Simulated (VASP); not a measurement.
The system is Sn.

```xyz
2
Lattice="0.0000 3.2333 3.2333 3.2333 0.0000 3.2333 3.2333 3.2333 0.0000" Properties=species:S:1:pos:R:3 pbc="T T T"
Sn    0.0000    0.0000    0.0000
Sn    1.6167    1.6167    1.6167
```

This isn't the form of Sn at room conditions, which is tetragonal (white tin).

```yaml
Program: VASP 6.6.1
Task: relaxation of cell and atoms
Functional: PBEsol
Potentials_or_basis: VASP PAW PBE potentials, release 64 (Sn_d)
Cutoff: 500 eV
k_mesh: 9 × 9 × 9
Occupations: fermi-dirac, width 0.05 eV
Spin: no spin polarisation
```

At the start: pressure 1.5 GPa; volume 33.80 Å³/atom.

Question: How do energy, volume and symmetry change on relaxing?

Answer: Over 3 steps the energy falls by 5.0 meV/atom and the volume is 34.93 Å³/atom (+3.3 %); space group Fd-3m (No. 227, to 0.1 Å) before and after.

Step by step:
```tsv
step	energy change (eV)	largest force (eV/Å)	pressure (GPa)	volume (Å³)
1	0.0000	0.0000	1.46	67.61
2	-0.0088	0.0000	-0.44	70.67
3	-0.0100	0.0000	-0.01	69.87
```

Final structure:
```
Sn
1.0
     0.00000    3.26902    3.26902
     3.26902    0.00000    3.26902
     3.26902    3.26902    0.00000
Sn
2
Cartesian
  0.0000 0.0000 0.0000
  1.6345 1.6345 1.6345
```

Caveat: the PAW data sets were made with another functional, which shifts forces and pressure a little.

Timing: the PBEsol cell relaxation behind this (2 atoms in its input) took 90 s of wall time on one MPI rank of Intel Xeon 8481C. Command: `mpirun -np 1 vasp_std > vasp.out`. The host was shared, so the time is rough.
